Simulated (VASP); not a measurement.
# Ti3Si in VASP: a series of runs

The runs below take Ti3Si through single point, with PBE.

All numbers are computed with VASP 6.6.1; they aren't measurements. Logs are shortened: lines on timing, memory, paths and dates and some standing lists are left out, and cuts for length are marked.

**1. The cell of the first run**

The cell holds a slab with vacuum, 4 atoms: a = 2.908 Å, b = 2.908 Å, c = 19.306 Å, α = 90.00°, β = 90.00°, γ = 90.00°.

**2. Single point, PBE**

File INCAR:

```
PREC = Accurate ; ENCUT = 400
EDIFF = 1E-6 ; ISMEAR = 0
SIGMA = 0.1 ; LREAL = F
LASPH = T ; NELM = 120
ALGO = Normal ; ISIF = 2
LWAVE = F ; LCHARG = F
LDIPOL = T ; IDIPOL = 3
DIPOL = 0.5 0.5 0.359 ; GGA = PE
NBANDS = 28 ; GGA_COMPAT = F
NELMDL = -8
```

File KPOINTS:

```
regular mesh
0
Gamma
  9 9 1
```

File POSCAR:

```
Ti3Si
1.0
    2.9075446931      0.0000000000      0.0000000000
    0.0000000000      2.9075446931      0.0000000000
    0.0000000000      0.0000000000     19.3059825779
Ti Si
3 1
Direct
    0.5000000000      0.5000000000      0.2071896617
    0.0000000000      0.0000000000      0.3057583565
    0.5000000000      0.5000000000      0.4043297225
    0.8333333333      0.8333333333      0.5181973121
```

Potentials or basis: VASP PAW PBE potentials, release 64 (Ti_sv, Si).

On the command line:

```console
$ cat potpaw_PBE.64/Ti_sv/POTCAR potpaw_PBE.64/Si/POTCAR > POTCAR
$ mpirun -np 1 vasp_std > vasp.out
```

OUTCAR:

```text
PREC = Accurate
   ENCUT = 400
   EDIFF = 1E-6
   ISMEAR = 0
   LREAL = F
   LASPH = T
   NELM = 120
   ISIF = 2
   GGA = PE
   NELMDL = -8

 ion  position               nearest neighbor table
   1  0.500  0.500  0.207-   2 2.80   2 2.80   2 2.80   2 2.80
   2  0.000  0.000  0.306-   1 2.80   1 2.80   1 2.80   1 2.80   3 2.80   3 2.80   3 2.80   3 2.80

   3  0.500  0.500  0.404-   4 2.59   2 2.80   2 2.80   2 2.80   2 2.80
   4  0.833  0.833  0.518-   3 2.59

  LATTYP: Found a simple tetragonal cell.
 ALAT       =     2.9075446931
 C/A-ratio  =     6.6399607283

  Lattice vectors:

 A1 = (   2.9075446931,   0.0000000000,   0.0000000000)
 A2 = (   0.0000000000,   2.9075446931,   0.0000000000)
 A3 = (   0.0000000000,   0.0000000000,  19.3059825779)

Analysis of symmetry for initial positions (statically):
=====================================================================
 Subroutine PRICEL returns:
 Original cell was already a primitive cell.

 Routine SETGRP: Setting up the symmetry group for a
 simple tetragonal supercell.

 Subroutine GETGRP returns: Found  2 space group operations
 (whereof  2 operations were pure point group operations)
 out of a pool of 16 trial point group operations.

The static configuration has the point symmetry C_1h.

Analysis of symmetry for dynamics (positions and initial velocities):
=====================================================================
 Subroutine PRICEL returns:
 Original cell was already a primitive cell.

 Routine SETGRP: Setting up the symmetry group for a
 simple tetragonal supercell.

 Subroutine GETGRP returns: Found  2 space group operations
 (whereof  2 operations were pure point group operations)
 out of a pool of 16 trial point group operations.

The dynamic configuration has the point symmetry C_1h.

 Subroutine INISYM returns: Found  2 space group operations
 (whereof  2 operations are pure point group operations),
 and found     1 'primitive' translations

----------------------------------------------------------------------------------------

                                     Primitive cell

  volume of cell :     163.2092

  direct lattice vectors                    reciprocal lattice vectors
     2.907544693  0.000000000  0.000000000     0.343932804  0.000000000  0.000000000
     0.000000000  2.907544693  0.000000000     0.000000000  0.343932804  0.000000000
     0.000000000  0.000000000 19.305982578     0.000000000  0.000000000  0.051797415

  length of vectors
     2.907544693  2.907544693 19.305982578     0.343932804  0.343932804  0.051797415

  position of ions in fractional coordinates (direct lattice)
     0.500000000  0.500000000  0.207189662
     0.000000000  0.000000000  0.305758357
     0.500000000  0.500000000  0.404329723
     0.833333333  0.833333333  0.518197312

  ion indices of the primitive-cell ions
   primitive index   ion index
                 1           1
                 2           2
                 3           3
                 4           4

----------------------------------------------------------------------------------------

 KPOINTS: regular mesh

Automatic generation of k-mesh.
 Grid dimensions read from file:
 generate k-points for:    9    9    1

 Generating k-lattice:

  Cartesian coordinates                     Fractional coordinates (reciprocal lattice)
     0.038214756  0.000000000  0.000000000     0.111111111  0.000000000  0.000000000
     0.000000000  0.038214756  0.000000000     0.000000000  0.111111111  0.000000000
     0.000000000  0.000000000  0.051797415     0.000000000  0.000000000  1.000000000

  Length of vectors
     0.038214756  0.038214756  0.051797415

  Shift w.r.t. Gamma in fractional coordinates (k-lattice)
     0.000000000  0.000000000  0.000000000

 Subroutine IBZKPT returns following result:
 ===========================================

 Found     25 irreducible k-points:

 Following reciprocal coordinates:
            Coordinates               Weight
  0.000000  0.000000  0.000000      1.000000
  0.111111  0.000000  0.000000      4.000000
  0.222222  0.000000  0.000000      4.000000
  0.333333  0.000000  0.000000      4.000000
  0.444444  0.000000  0.000000      4.000000
  0.111111  0.111111  0.000000      2.000000
[... 16 lines left out ...]
 -0.333333  0.444444  0.000000      4.000000
  0.444444  0.444444  0.000000      2.000000
   k-points           NKPTS =     25   k-points in BZ     NKDIM =     25   number of bands    NBANDS=     28
   number of dos      NEDOS =    301   number of ions     NIONS =      4
   total plane-waves  NPLWV =  50400
   dimension x,y,z NGX =    20 NGY =   20 NGZ =  126
   dimension x,y,z NGXF=    40 NGYF=   40 NGZF=  252
   ions per type =               3   1
   NGX,Y,Z   is equivalent  to a cutoff of  11.44, 11.44, 10.85 a.u.
   NGXF,Y,Z  is equivalent  to a cutoff of  22.87, 22.87, 21.70 a.u.
 SYSTEM =  unknown system
   PREC   = accura    normal or accurate (medium, high low for compatibility)
   ISTART =      0    job   : 0-new  1-cont  2-samecut
   ICHARG =      2    charge: 1-file 2-atom 10-const
   ISPIN  =      1    spin polarized calculation?
   LNONCOLLINEAR =      F non collinear calculations
   LSORBIT =      F    spin-orbit coupling
   LASPH  =      T    aspherical Exc in radial PAW
   ENCUT  =  400.0 eV  29.40 Ry    5.42 a.u.   4.74  4.74 31.48*2*pi/ulx,y,z
   NELM   =    120;   NELMIN=  2; NELMDL= -8     # of ELM steps
   EDIFF  = 0.1E-05   stopping-criterion for ELM
   LREAL  =      F    real-space projection
   EDIFFG = 0.1E-04   stopping-criterion for IOM
   NSW    =      0    number of steps for IOM
   IBRION =     -1    ionic relax: 0-MD 1-quasi-New 2-CG
   NFREE  =      0    steps in history (QN), initial steepest desc. (CG)
   ISIF   =      2    stress and relaxation
   ISYM   =      2    0-nonsym 1-usesym 2-fastsym
   POTIM  = 0.5000    time-step for ionic-motion
   TEBEG  =    0.0;   TEEND  =   0.0 temperature during run
   PSTRESS=    0.0 pullay stress
   NELECT =      40.0000    total number of electrons
   NUPDOWN=      -1.0000    fix difference up-down
   EMIN   =  10.00;   EMAX   =-10.00  energy-range for DOS
   EFERMI =   0.00;   METHOD = LEGACY
   ISMEAR =     0;   SIGMA  =   0.10  broadening in eV -4-tet -1-fermi 0-gaus
   EFERMI_NEDOS =   21; number of points for ismear=-14 and -15
   IALGO  =     38    algorithm
   IMIX   =      4    mixing-type and parameters
     AMIX     =   0.40;   BMIX     =  1.00
     AMIX_MAG =   1.60;   BMIX_MAG =  1.00
  volume/ion in A,a.u.               =      40.80       275.35
  Fermi-wavevector in a.u.,A,eV,Ry     =   1.024503  1.936030 14.280764  1.049607
  Thomas-Fermi vector in A             =   2.158294
   LORBIT       =      0    0 simple, 1 ext, 2 COOP (PROOUT), +10 PAW based schemes
   GGA     = PE    functional components
   LHFCALC =     F    Hartree Fock is set to
   AEXX    =    0.0000 exact exchange contribution
   IVDW    =     0    specifies the selected vdW correction
   LEPSILON=     F    determine dielectric tensor
   LRPA    =     F    only Hartree local field effects (RPA)
 non-spin polarized calculation
 Gauss-broadening in eV      SIGMA  =   0.10
  energy-cutoff  :      400.00
  volume of cell :      163.21
 maximum number of plane-waves:      2987
   NGX =  9   NGY =  9   NGZ = 63

 dipolmoment           0.000000      0.000000     -0.234197 electrons x Angstroem

 number of electron      40.0000021 magnetization

 dipolmoment           0.000000      0.000000      0.075701 electrons x Angstroem

 Free energy of the ion-electron system (eV)
  ---------------------------------------------------
  ext. energy  EPLUGINS =         0.00000000
  ---------------------------------------------------
  free energy    TOTEN  =       -27.10359239 eV

  energy without entropy =      -27.06072038  energy(sigma->0) =      -27.08215639

 E-fermi :   0.8759     XC(G=0):  -5.7455

 val. band max:        0.8691123833   @ k =   0.0000   0.0000   0.0000
 cond. band min:       0.8834629250   @ k =   0.3333   0.3333   0.0000
 fundamental gap:      0.0143505417
 Fermi energy:         0.8759458652

 k-point     1 :       0.0000    0.0000    0.0000
  band No.  band energies     occupation
      1     -55.9420      2.00000
      2     -55.7464      2.00000
      3     -55.5032      2.00000
      4     -32.3752      2.00000
      5     -32.1163      2.00000
      6     -31.9889      2.00000
[... 20 lines left out ...]
     27       3.3808      0.00000
     28       3.4142      0.00000

 k-point     2 :       0.1111    0.0000    0.0000
  band No.  band energies     occupation
      1     -55.9360      2.00000
      2     -55.7399      2.00000
      3     -55.5010      2.00000
      4     -32.3677      2.00000
      5     -32.1315      2.00000
      6     -32.0177      2.00000
[... 20 lines left out ...]
     27       3.3727      0.00000
     28       3.5637      0.00000

 k-point     3 :       0.2222    0.0000    0.0000
  band No.  band energies     occupation
      1     -55.9210      2.00000
      2     -55.7232      2.00000
      3     -55.4958      2.00000
      4     -32.3555      2.00000
      5     -32.1971      2.00000
      6     -32.0764      2.00000
[... 20 lines left out ...]
     27       3.1431      0.00000
     28       3.2045      0.00000

 k-point     4 :       0.3333    0.0000    0.0000
  band No.  band energies     occupation
      1     -55.9037      2.00000
      2     -55.7035      2.00000
      3     -55.4904      2.00000
      4     -32.3611      2.00000
      5     -32.3027      2.00000
      6     -32.1303      2.00000
[... 20 lines left out ...]
     27       2.8353      0.00000
     28       3.0573      0.00000

 k-point     5 :       0.4444    0.0000    0.0000
  band No.  band energies     occupation
      1     -55.8927      2.00000
      2     -55.6905      2.00000
      3     -55.4876      2.00000
      4     -32.3808      2.00000
      5     -32.3754      2.00000
      6     -32.1960      2.00000
[... 20 lines left out ...]
     27       3.1423      0.00000
     28       3.2189      0.00000

 k-point     6 :       0.1111    0.1111    0.0000
  band No.  band energies     occupation
      1     -55.9302      2.00000
      2     -55.7336      2.00000
      3     -55.4987      2.00000
      4     -32.3601      2.00000
      5     -32.1351      2.00000
      6     -32.0298      2.00000
[... 463 lines left out ...]
      5     -32.2460      2.00000
      6     -32.2264      2.00000
[... 20 lines left out ...]
     27       3.1559      0.00000
     28       3.5722      0.00000

 k-point    22 :       0.4444    0.3333    0.0000
  band No.  band energies     occupation
      1     -55.8627      2.00000
      2     -55.6599      2.00000
      3     -55.4575      2.00000
      4     -32.3223      2.00000
      5     -32.3015      2.00000
      6     -32.2154      2.00000
[... 20 lines left out ...]
     27       3.3942      0.00000
     28       3.7110      0.00000

 k-point    23 :      -0.3333    0.4444    0.0000
  band No.  band energies     occupation
      1     -55.8627      2.00000
      2     -55.6599      2.00000
      3     -55.4575      2.00000
      4     -32.3236      2.00000
      5     -32.2996      2.00000
      6     -32.2161      2.00000
[... 20 lines left out ...]
     27       3.3971      0.00000
     28       3.7380      0.00000

 k-point    24 :       0.4444    0.4444    0.0000
  band No.  band energies     occupation
      1     -55.8539      2.00000
      2     -55.6510      2.00000
      3     -55.4488      2.00000
      4     -32.3306      2.00000
      5     -32.3262      2.00000
      6     -32.2306      2.00000
[... 20 lines left out ...]
     27       3.8634      0.00000
     28       4.0613      0.00000

 [... further k-points ...]

------------------------ aborting loop because EDIFF is reached ----------------------------------------

 vacuum level on the upper side and lower side of the slab       (xc-potential included)         0.596        -1.014

  FORCE on cell =-STRESS in cart. coord.  units (eV):
  Direction    XX          YY          ZZ          XY          YZ          ZX
  --------------------------------------------------------------------------------------
  -------------------------------------------------------------------------------------
  Total       -3.5384673     -3.5384673      0.6899826      0.3998236      1.0311579      1.0311582
  in kB      -34.7361001    -34.7361001      6.7733576      3.9249520     10.1225763     10.1225793
  external PRESSURE =     -20.8996142 kB  Pullay stress =       0.0000000 kB

 VOLUME and BASIS-vectors are now :
 -----------------------------------------------------------------------------
  energy-cutoff  :      400.00
  volume of cell :      163.21
      direct lattice vectors                 reciprocal lattice vectors
     2.907544693  0.000000000  0.000000000     0.343932804  0.000000000  0.000000000
     0.000000000  2.907544693  0.000000000     0.000000000  0.343932804  0.000000000
     0.000000000  0.000000000 19.305982578     0.000000000  0.000000000  0.051797415

 POSITION                                       TOTAL-FORCE (eV/Angst)
 -----------------------------------------------------------------------------------
      1.45377      1.45377      4.00000         0.002729      0.002729      0.061443
      0.00000      0.00000      5.90297         0.055448      0.055448     -0.638577
      1.45377      1.45377      7.80598        -0.580083     -0.580083      0.575122
      2.42295      2.42295     10.00431         0.521906      0.521906      0.002012
 -----------------------------------------------------------------------------------
    total drift:                               -0.000122     -0.000122      0.000707

  FREE ENERGIE OF THE ION-ELECTRON SYSTEM (eV)
  ---------------------------------------------------
  free  energy   TOTEN  =       -27.1035923875 eV

  energy  without entropy=      -27.0607203843  energy(sigma->0) =      -27.08215639

 vacuum level on the upper side and lower side of the slab         6.076         4.393
```

Wall time 86 s (1 thread of Intel Xeon (Emerald Rapids), shared host); peak memory 0.25 GiB.

Results:

- Free energy: -27.1036 eV
- Largest force: 1.002 eV/Å
- Band gap on the k mesh: zero (bands 20 and 21 overlap by 0.18 eV)

Forces in eV/Å, atoms in the order of the input:
```
Ti   0.003  0.003  0.061
Ti   0.055  0.055 -0.639
Ti  -0.580 -0.580  0.575
Si   0.522  0.522  0.002
```

Levels at points of the mesh, in eV from the Fermi level:
```csv
k point,band 16,band 17,band 18,band 19,band 20,band 21,band 22,band 23,band 24,band 25
"(0.00, 0.00, 0.00)",-2.71,-1.62,-0.93,-0.62,-0.01,0.73,1.07,1.08,1.93,1.95
```

**3. Single point, PBE**

File INCAR:

```
SYSTEM = Ti3Si
PREC = Accurate
ENCUT = 400
EDIFF = 1E-6
ISMEAR = -5
SIGMA = 0.1
LREAL = .FALSE.
LASPH = .TRUE.
NELM = 120
ALGO = Normal
ISIF = 2
LWAVE = .FALSE.
LCHARG = .FALSE.
LDIPOL = .TRUE.
IDIPOL = 3
DIPOL = 0.5 0.5 0.363
GGA = PE
NBANDS = 28
GGA_COMPAT = .FALSE.
NELMDL = -8
```

File KPOINTS:

```
regular mesh
0
G
  9 9 1
  0 0 0
```

Changes to POSCAR since step 2:

```diff
@@ -11,2 +11,2 @@
     0.5000000000      0.5000000000      0.4043297225
-    0.8333333333      0.8333333333      0.5181973121
+    0.6666666667      0.6666666667      0.5359565050
```

Potentials or basis: VASP PAW PBE potentials, release 64 (Ti_sv, Si).

On the command line:

```console
$ cat potpaw_PBE.64/Ti_sv/POTCAR potpaw_PBE.64/Si/POTCAR > POTCAR
$ mpirun -np 1 vasp_std > vasp.out
```

It took 2.6 min on 1 thread of Intel Xeon 8481C, shared host; peak memory 0.24 GiB.

It converged, with:

```
Free energy            : -26.6299 eV
Largest force          : 0.799 eV/Å
Band gap on the k mesh : zero (bands 20 and 21 overlap by 0.17 eV)
```

Forces on the atoms (eV/Å):
```
Ti   0.034  0.034 -0.017
Ti   0.064  0.064 -0.390
Ti  -0.501 -0.501  0.370
Si   0.403  0.403  0.037
```

Levels at points of the mesh, in eV from the Fermi level:
| k point | band 18 | band 19 | band 20 | band 21 | band 22 | band 23 |
| --- | --- | --- | --- | --- | --- | --- |
| (0.00, 0.00, 0.00) | -1.58 | -0.59 | -0.04 | 0.76 | 1.09 | 1.10 |

Caveat: tetrahedron occupations give inexact forces and stress in metals.

**4. Single point, PBE**

File INCAR:

```
  PREC = Accurate
  ENCUT = 400
  EDIFF = 1E-6
  ISMEAR = 0
  SIGMA = 0.1
  LREAL = F
  LASPH = T
  NELM = 120
  ALGO = Normal
  ISIF = 2
  LWAVE = F
  LCHARG = F
  LDIPOL = T
  IDIPOL = 3
  DIPOL = 0.5 0.5 0.363
  GGA = PE
  NBANDS = 28
  GGA_COMPAT = F
  NELMDL = -8
```

File KPOINTS:

```
Automatic mesh
0
Gamma
  9 9 1
```

POSCAR is that of step 3.

On the command line:

```console
$ cat potpaw_PBE.64/Ti_sv/POTCAR potpaw_PBE.64/Si/POTCAR > POTCAR
$ mpirun -np 1 vasp_std > vasp.out
```

Wall time 3.7 min (1 thread of Intel Xeon 8481C, shared host); peak memory 0.24 GiB.

Results (log left out):

* Free energy: -26.6519 eV
* Largest force: 0.809 eV/Å
* Band gap on the k mesh: zero (bands 20 and 21 overlap by 0.19 eV)

Forces on the atoms (eV/Å):
```
Ti   0.028  0.028  0.022
Ti   0.077  0.077 -0.436
Ti  -0.497 -0.497  0.401
Si   0.391  0.391  0.013
```

Levels at points of the mesh, in eV from the Fermi level:
```tsv
k point	band 18	band 19	band 20	band 21	band 22	band 23
(0.00, 0.00, 0.00)	-1.60	-0.59	-0.01	0.76	1.09	1.09
```

**5. Overview**

| cell | smearing | gap on the mesh (eV) | largest force (eV/Å) |
| --- | --- | --- | --- |
| as given, atomic positions A | gaussian 0.1 eV | none | 1.00 |
| as given, atomic positions B | tetrahedron | none | 0.80 |
| as given, atomic positions B | gaussian 0.1 eV | none | 0.81 |

Alike in all rows: task single point; level PBE; potentials or basis VASP PAW PBE potentials, release 64 (Ti_sv, Si); no spin polarisation; k mesh 9 × 9 × 1; cutoff (eV) 400.

Caveats: tetrahedron occupations give inexact forces and stress in metals (at least some runs).

Total energies depend on the potentials used, so only differences within one code and one set of settings carry meaning.
